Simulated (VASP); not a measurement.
# Zn3HgS4 (I-42m) in VASP: notebook, part 2 of 2

VASP 6.6.1.

## (4) Single point, PBE (22.93 Å³/atom)

This run uses another cell than the first one, of 22.93 Å³/atom.

Input file INCAR:

```
PREC = Accurate
ENCUT = 500
EDIFF = 1E-6
ISMEAR = 0
SIGMA = 0.01
LREAL = False
LASPH = True
NELM = 120
ALGO = Normal
ISIF = 2
LWAVE = False
LCHARG = False
GGA = PE
NBANDS = 46
GGA_COMPAT = False
```

Input file KPOINTS:

```
regular mesh
0
Gamma
  6 6 6
```

Input file POSCAR:

```
Zn3HgS4
1.0
   -2.8442356723      2.8442356723      5.6695047269
    2.8442356723     -2.8442356723      5.6695047269
    2.8442356723      2.8442356723     -5.6695047269
Zn S Hg
3 4 1
Direct
    0.7500000000      0.2500000000      0.5000000000
    0.5000000000      0.5000000000      0.0000000000
    0.2500000000      0.7500000000      0.5000000000
    0.1344372080      0.6010595044      0.0000000000
    0.8655627920      0.8655627920      0.4666222964
    0.6010595044      0.1344372080      0.0000000000
    0.3989404956      0.3989404956      0.5333777036
    0.0000000000      0.0000000000      0.0000000000
```

Potentials or basis: VASP PAW PBE potentials, release 64 (Zn, S, Hg).

Run with:

```bash
$ cat potpaw_PBE.64/Zn/POTCAR potpaw_PBE.64/S/POTCAR potpaw_PBE.64/Hg/POTCAR > POTCAR
$ mpirun -np 1 vasp_std > vasp.out
```

OUTCAR:

```text
PREC = Accurate
   ENCUT = 500
   EDIFF = 1E-6
   ISMEAR = 0
   LREAL = False
   LASPH = True
   NELM = 120
   ISIF = 2
   GGA = PE

 ion  position               nearest neighbor table
   1  0.750  0.250  0.500-   4 2.42   7 2.42   6 2.42   5 2.42
   2  0.500  0.500  0.000-   4 2.40   5 2.40   6 2.40   7 2.40
   3  0.250  0.750  0.500-   6 2.42   7 2.42   4 2.42   5 2.42
   4  0.134  0.601  0.000-   2 2.40   3 2.42   1 2.42   8 2.62
   5  0.866  0.866  0.467-   2 2.40   1 2.42   3 2.42   8 2.62
   6  0.601  0.134  0.000-   2 2.40   1 2.42   3 2.42   8 2.62
   7  0.399  0.399  0.533-   2 2.40   1 2.42   3 2.42   8 2.62
   8  0.000  0.000  0.000-   5 2.62   4 2.62   6 2.62   7 2.62

  LATTYP: Found a body centered tetragonal cell.
 ALAT       =     5.6884713446
 C/A-ratio  =     1.9933315590

  Lattice vectors:

 A1 = (  -2.8442356723,   2.8442356723,   5.6695047269)
 A2 = (   2.8442356723,  -2.8442356723,   5.6695047269)
 A3 = (   2.8442356723,   2.8442356723,  -5.6695047269)

Analysis of symmetry for initial positions (statically):
=====================================================================
 Subroutine PRICEL returns:
 Original cell was already a primitive cell.

 Routine SETGRP: Setting up the symmetry group for a
 body centered tetragonal supercell.

 Subroutine GETGRP returns: Found  8 space group operations
 (whereof  8 operations were pure point group operations)
 out of a pool of 16 trial point group operations.

The static configuration has the point symmetry D_2d.

Analysis of symmetry for dynamics (positions and initial velocities):
=====================================================================
 Subroutine PRICEL returns:
 Original cell was already a primitive cell.

 Routine SETGRP: Setting up the symmetry group for a
 body centered tetragonal supercell.

[... 139 lines left out ...]
  Thomas-Fermi vector in A             =   2.334483
   LORBIT       =      0    0 simple, 1 ext, 2 COOP (PROOUT), +10 PAW based schemes
   GGA     = PE    functional components
   LHFCALC =     F    Hartree Fock is set to
   AEXX    =    0.0000 exact exchange contribution
   IVDW    =     0    specifies the selected vdW correction
   LEPSILON=     F    determine dielectric tensor
   LRPA    =     F    only Hartree local field effects (RPA)
 non-spin polarized calculation
 Gauss-broadening in eV      SIGMA  =   0.01
  energy-cutoff  :      500.00
  volume of cell :      183.46
 maximum number of plane-waves:      4709
 NGX is ok and might be reduce to    54
   NGX = 25   NGY = 25   NGZ = 25

 number of electron      72.0000030 magnetization

 Free energy of the ion-electron system (eV)
  ---------------------------------------------------
  ext. energy  EPLUGINS =         0.00000000
  ---------------------------------------------------
  free energy    TOTEN  =       -24.92046986 eV

  energy without entropy =      -24.92046986  energy(sigma->0) =      -24.92046986

 E-fermi :   1.3889     XC(G=0):  -9.1469

 val. band max:        1.3173945854   @ k =   0.0000   0.0000   0.0000
 cond. band min:       2.3248146824   @ k =   0.0000   0.0000   0.0000
 fundamental gap:      1.0074200970
 Fermi energy:         1.3888608642

 k-point     1 :       0.0000    0.0000    0.0000
  band No.  band energies     occupation
      1     -11.2603      2.00000
      2     -10.3416      2.00000
      3     -10.3317      2.00000
      4     -10.3317      2.00000
      5      -4.8492      2.00000
      6      -4.8432      2.00000
[... 1165 lines left out ...]
     45       8.0608      0.00000
     46       8.2689      0.00000

 [... further k-points ...]

------------------------ aborting loop because EDIFF is reached ----------------------------------------

  FORCE on cell =-STRESS in cart. coord.  units (eV):
  Direction    XX          YY          ZZ          XY          YZ          ZX
  --------------------------------------------------------------------------------------
  -------------------------------------------------------------------------------------
  Total       -3.6305218     -3.6305218     -3.6166656      0.0000000     -0.0000000      0.0000000
  in kB      -31.7061392    -31.7061392    -31.5851298      0.0000000     -0.0000000      0.0000000
  external PRESSURE =     -31.6658027 kB  Pullay stress =       0.0000000 kB

 VOLUME and BASIS-vectors are now :
 -----------------------------------------------------------------------------
  energy-cutoff  :      500.00
  volume of cell :      183.46
      direct lattice vectors                 reciprocal lattice vectors
    -2.844235672  2.844235672  5.669504727     0.000000000  0.175794153  0.088191125
     2.844235672 -2.844235672  5.669504727     0.175794153  0.000000000  0.088191125
     2.844235672  2.844235672 -5.669504727     0.175794153  0.175794153  0.000000000

 POSITION                                       TOTAL-FORCE (eV/Angst)
 -----------------------------------------------------------------------------------
      0.00000      2.84424      2.83475         0.000000      0.000000      0.000000
      0.00000      0.00000      5.66950        -0.000000      0.000000      0.000000
      2.84424      0.00000      2.83475         0.000000      0.000000      0.000000
      1.32718     -1.32718      4.16990         0.005741     -0.005741      0.009269
      1.32718      1.32718      7.16911         0.005741      0.005741     -0.009269
     -1.32718      1.32718      4.16990        -0.005741      0.005741      0.009269
      1.51705      1.51705      1.49960        -0.005741     -0.005741     -0.009269
      0.00000      0.00000      0.00000        -0.000000      0.000000      0.000000
 -----------------------------------------------------------------------------------
    total drift:                               -0.000002     -0.000002     -0.000002

  FREE ENERGIE OF THE ION-ELECTRON SYSTEM (eV)
  ---------------------------------------------------
  free  energy   TOTEN  =       -24.9204698605 eV

  energy  without entropy=      -24.9204698605  energy(sigma->0) =      -24.92046986
```

OSZICAR:

```text
N       E                     dE             d eps       ncg     rms          rms(c)
DAV:   1     0.603442531290E+03    0.60344E+03   -0.31910E+04  2760   0.168E+03
DAV:   2     0.518566173447E+02   -0.55159E+03   -0.52941E+03  2766   0.411E+02
DAV:   3    -0.233838122946E+02   -0.75240E+02   -0.74081E+02  3084   0.145E+02
DAV:   4    -0.266777645007E+02   -0.32940E+01   -0.32780E+01  3294   0.311E+01
DAV:   5    -0.267321121563E+02   -0.54348E-01   -0.54325E-01  3262   0.399E+00    0.131E+01
DAV:   6    -0.248691671293E+02    0.18629E+01   -0.36715E+00  4042   0.344E+01    0.105E+01
DAV:   7    -0.249477070755E+02   -0.78540E-01   -0.31879E+00  3324   0.977E+00    0.535E+00
DAV:   8    -0.249235487153E+02    0.24158E-01   -0.36411E-01  3540   0.635E+00    0.120E+00
DAV:   9    -0.249205726907E+02    0.29760E-02   -0.42965E-02  3084   0.180E+00    0.440E-01
DAV:  10    -0.249199920006E+02    0.58069E-03   -0.14237E-02  3532   0.109E+00    0.158E-01
DAV:  11    -0.249203340817E+02   -0.34208E-03   -0.42670E-03  3174   0.657E-01    0.114E-01
DAV:  12    -0.249204533167E+02   -0.11923E-03   -0.37006E-04  3326   0.387E-01    0.601E-02
DAV:  13    -0.249204688080E+02   -0.15491E-04   -0.13800E-04  3122   0.112E-01    0.169E-02
DAV:  14    -0.249204684319E+02    0.37605E-06   -0.29497E-05  4016   0.124E-01    0.149E-02
DAV:  15    -0.249204697889E+02   -0.13569E-05   -0.76893E-06  3304   0.234E-02    0.960E-03
DAV:  16    -0.249204698605E+02   -0.71634E-07   -0.14911E-06  1948   0.161E-02
   1 F= -.24920470E+02 E0= -.24920470E+02  d E =-.344097E-26
```

stdout:

```text
POSCAR found type information on POSCAR ZnS Hg
 POSCAR found :  3 types and       8 ions
 scaLAPACK will be used
 LDA part: xc-table for (Slater+PW92), standard interpolation
 POSCAR, INCAR and KPOINTS ok, starting setup
 FFT: planning ... GRIDC
 FFT: planning ... GRID_SOFT
 FFT: planning ... GRID
 WAVECAR not read
 entering main loop
```

Run time: 10 min. Hardware: 1 thread of Intel Xeon 8259CL, shared host; peak memory 0.53 GiB.

Results:

| Property | Result |
| --- | --- |
| Free energy | -24.9205 eV |
| Pressure | -3.2 GPa |
| Largest force | 0.012 eV/Å |
| Band gap on the k mesh | 1.01 eV |

Forces in eV/Å, atoms in the order of the input:
```
Zn   0.000  0.000  0.000
Zn   0.000  0.000  0.000
Zn   0.000  0.000  0.000
S    0.006 -0.006  0.009
S    0.006  0.006 -0.009
S   -0.006  0.006  0.009
S   -0.006 -0.006 -0.009
Hg   0.000  0.000  0.000
```

Levels at points of the mesh, in eV from the valence-band top:
| k point | band 32 | band 33 | band 34 | band 35 | band 36 | band 37 | band 38 | band 39 | band 40 | band 41 |
| --- | --- | --- | --- | --- | --- | --- | --- | --- | --- | --- |
| (0.00, 0.00, 0.00) | -1.87 | -1.87 | -0.07 | 0.00 | 0.00 | 1.01 | 3.40 | 3.65 | 5.22 | 5.48 |
| (0.50, 0.00, 0.00) | -1.62 | -1.49 | -1.14 | -0.80 | -0.69 | 3.09 | 3.97 | 4.72 | 4.90 | 5.20 |
| (0.50, 0.50, 0.00) | -0.92 | -0.86 | -0.76 | -0.53 | -0.53 | 2.15 | 2.90 | 4.12 | 4.17 | 6.18 |
| (0.50, 0.50, 0.50) | -1.61 | -1.29 | -1.29 | -0.81 | -0.81 | 2.63 | 3.66 | 3.66 | 3.69 | 4.31 |

Caveat: the cell stands under tension; spin-orbit coupling is left out, which moves the levels of the heavy elements.

## (5) The runs side by side

| cell | gap on the mesh (eV) | pressure (GPa) | largest force (eV/Å) |
| --- | --- | --- | --- |
| a = 6.818 Å, angles 131.7, 131.7, 70.7°, 8 atoms | 1.19 | 0.2 | 0.02 |
| a = 6.885 Å, angles 131.7, 131.7, 70.7°, 8 atoms | 1.10 | -1.7 | - |
| a = 6.951 Å, angles 131.7, 131.7, 70.7°, 8 atoms | 1.01 | -3.2 | 0.01 |

Alike in all rows: task single point; level PBE; potentials or basis VASP PAW PBE potentials, release 64 (Zn, S, Hg); no spin polarisation; k mesh 6 × 6 × 6; cutoff (eV) 500; smearing gaussian 0.01 eV.

Caveats: spin-orbit coupling is left out, which moves the levels of the heavy elements; the cell stands under tension (at least some runs).

Absolute energies hang on the potentials; compare differences alone.
